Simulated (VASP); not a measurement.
Input of a VASP 6.6.1 run:

INCAR

```
ALGO = Normal
EDIFF = 1E-6
ENCUT = 520
GGA = PE
ISIF = 2
ISMEAR = 0
LASPH = True
LCHARG = False
LREAL = False
LWAVE = False
NBANDS = 41
NELM = 100
PREC = Accurate
SIGMA = 0.15
```

KPOINTS

```
k-points
0
Gamma
  3 3 2
```

File POSCAR:

```
Ga2S
1.0
    5.5151133338      0.0000000000     -0.4633244988
    0.0000000000      4.7333466271      0.0000000000
   -3.9887477622      0.0000000000      5.8092439144
Ga S
4 2
Direct
    0.7076762017      0.8136885356      0.6061747778
    0.2923237983      0.8136885356      0.8938252222
    0.2923237983      0.1863114644      0.3938252222
    0.7076762017      0.1863114644      0.1061747778
    0.5000000000      0.5034147709      0.2500000000
    0.5000000000      0.4965852291      0.7500000000
```

Potentials or basis: VASP PAW PBE potentials, release 64 (Ga_d, S).

Command:

```sh
$ cat potpaw_PBE.64/Ga_d/POTCAR potpaw_PBE.64/S/POTCAR > POTCAR
$ mpirun -np 1 vasp_std > vasp.out
```

Question: Predict the band gap on the k mesh.

Answer: 0.47 eV (least direct gap 1.13 eV).

Question: What does it give for the largest force?

Answer: 0.068 eV/Å.

Question: Estimate the pressure.

Answer: 0.6 GPa.

Forces in eV/Å, atoms in the order of the input:
```
Ga   0.055 -0.014 -0.038
Ga  -0.055 -0.014  0.038
Ga  -0.055  0.014  0.038
Ga   0.055  0.014 -0.038
S    0.000  0.014  0.000
S    0.000 -0.014  0.000
```

Caveat: the k points lie up to 0.49 Å⁻¹ apart. A k mesh can miss the band edges.

Time and hardware: the PBE single point behind this (6 atoms in its input) took 36 s of wall time on one MPI rank of AMD EPYC 9R45 (Zen 5). The host was shared, so the time is rough.
